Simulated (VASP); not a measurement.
**Fe: single point with LDA**

Crystal: Fe.

```xyz
1
Lattice="0.0000 1.6875 1.6875 1.6875 0.0000 1.6875 1.6875 1.6875 0.0000" Properties=species:S:1:pos:R:3 pbc="T T T"
Fe    0.0000    0.0000    0.0000
```

```
Program                : VASP 6.6.1
Task                   : single point
Functional             : LDA
Potentials or basis    : VASP PAW LDA potentials, release 64 (Fe)
Cutoff                 : 520 eV
k mesh                 : 15 × 15 × 15
Occupations            : fermi-dirac, width 0.1 eV
Spin                   : no spin polarisation
Dipole correction      : no
Further INCAR settings : ALGO = Normal; EDIFF = 1e-07; NBANDS = 10
```

| Quantity | Value |
| --- | --- |
| Pressure | -0.3 GPa |
| Band gap on the k mesh | zero (band 4 reaches 8.75 eV, above the bottom of band 5 at 6.48 eV) |

Levels at points of the mesh, in eV from the Fermi level:
```
           k point  band 1  band 2  band 3  band 4  band 5  band 6  band 7  band 8  band 9
(0.00, 0.00, 0.00)   -9.14   -1.80   -1.80   -1.80   -0.07   -0.07   23.92   29.79   29.79
```

It took 20 s on 1 thread of AMD EPYC 7R13 (shared host), peak memory 0.09 GiB.

Caveat: the run has no spin polarisation. Spin polarisation is off, so any magnetic state and its effect on volume and gap are missing.
